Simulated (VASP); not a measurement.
Input of a VASP 6.6.1 run:

The input INCAR:

```
  PREC = Accurate
  ENCUT = 520
  EDIFF = 1E-6
  ISMEAR = -1
  SIGMA = 0.01
  LREAL = Auto
  LASPH = True
  NELM = 100
  ALGO = Normal
  ISIF = 2
  LWAVE = False
  LCHARG = True
  GGA = PE
  LELF = True
  LVHAR = True
  NELECT = 484.0
  NBANDS = 276
  LUSENCCL = False
```

KPOINTS

```
regular mesh
0
Gamma
  2 2 2
```

Contents of POSCAR:

```
ZrGa26As27
1.0
    0.0000000000      8.4805500000      8.4805500000
    8.4805500000      0.0000000000      8.4805500000
    8.4805500000      8.4805500000      0.0000000000
Zr Ga As
1 26 27
Direct
    0.0000000000      0.0000000000      0.0000000000
   -0.0015076369     -0.0015076369      0.3385983348
   -0.0015076369     -0.0015076369      0.6644169390
   -0.0015076369      0.3385983348     -0.0015076369
   -0.0014862297      0.3338287432      0.3338287432
   -0.0015076369      0.3385983348      0.6644169390
   -0.0015076369      0.6644169390     -0.0015076369
   -0.0015076369      0.6644169390      0.3385983348
   -0.0005135355      0.6668378452      0.6668378452
    0.3385983348     -0.0015076369     -0.0015076369
    0.3338287432     -0.0014862297      0.3338287432
    0.3385983348     -0.0015076369      0.6644169390
    0.3338287432      0.3338287432     -0.0014862297
    0.3338287432      0.3338287432      0.3338287432
    0.3337357283      0.3337357283      0.6662642717
    0.3385983348      0.6644169390     -0.0015076369
    0.3337357283      0.6662642717      0.3337357283
    0.3337357283      0.6662642717      0.6662642717
    0.6644169390     -0.0015076369     -0.0015076369
    0.6644169390     -0.0015076369      0.3385983348
    0.6668378452     -0.0005135355      0.6668378452
    0.6644169390      0.3385983348     -0.0015076369
    0.6662642717      0.3337357283      0.3337357283
    0.6662642717      0.3337357283      0.6662642717
    0.6668378452      0.6668378452     -0.0005135355
    0.6662642717      0.6662642717      0.3337357283
    0.6668378452      0.6668378452      0.6668378452
    0.0876260391      0.0876260391      0.0876260391
    0.0840243098      0.0840243098      0.4159756902
    0.0876260391      0.0876260391      0.7371218826
    0.0840243098      0.4159756902      0.0840243098
    0.0840243098      0.4159756902      0.4159756902
    0.0840277882      0.4171253675      0.7494234221
    0.0876260391      0.7371218826      0.0876260391
    0.0840277882      0.7494234221      0.4171253675
    0.0840277882      0.7494234221      0.7494234221
    0.4159756902      0.0840243098      0.0840243098
    0.4159756902      0.0840243098      0.4159756902
    0.4171253675      0.0840277882      0.7494234221
    0.4159756902      0.4159756902      0.0840243098
    0.4168289003      0.4168289003      0.4168289003
    0.4168289003      0.4168289003      0.7495132991
    0.4171253675      0.7494234221      0.0840277882
    0.4168289003      0.7495132991      0.4168289003
    0.4171253675      0.7494234221      0.7494234221
    0.7371218826      0.0876260391      0.0876260391
    0.7494234221      0.0840277882      0.4171253675
    0.7494234221      0.0840277882      0.7494234221
    0.7494234221      0.4171253675      0.0840277882
    0.7495132991      0.4168289003      0.4168289003
    0.7494234221      0.4171253675      0.7494234221
    0.7494234221      0.7494234221      0.0840277882
    0.7494234221      0.7494234221      0.4171253675
    0.7500000000      0.7500000000      0.7500000000
```

Potentials or basis: VASP PAW PBE potentials, release 64 (Zr_sv, Ga_d, As).

Run with:

```bash
$ cat potpaw_PBE.64/Zr_sv/POTCAR potpaw_PBE.64/Ga_d/POTCAR potpaw_PBE.64/As/POTCAR > POTCAR
$ mpirun -np 1 vasp_std > vasp.out
```

(1) What does it give for the largest force?

## Answers

(1) 0.013 eV/Å.

Caveat: the cell carries a net charge on a neutralising background, which shifts energy and pressure.

Run time: the PBE single point behind this (54 atoms in its input) needed 3.6 min (wall time) on one NVIDIA H100 GPU, with one MPI rank of Intel Xeon 8481C. The host was shared with other jobs.
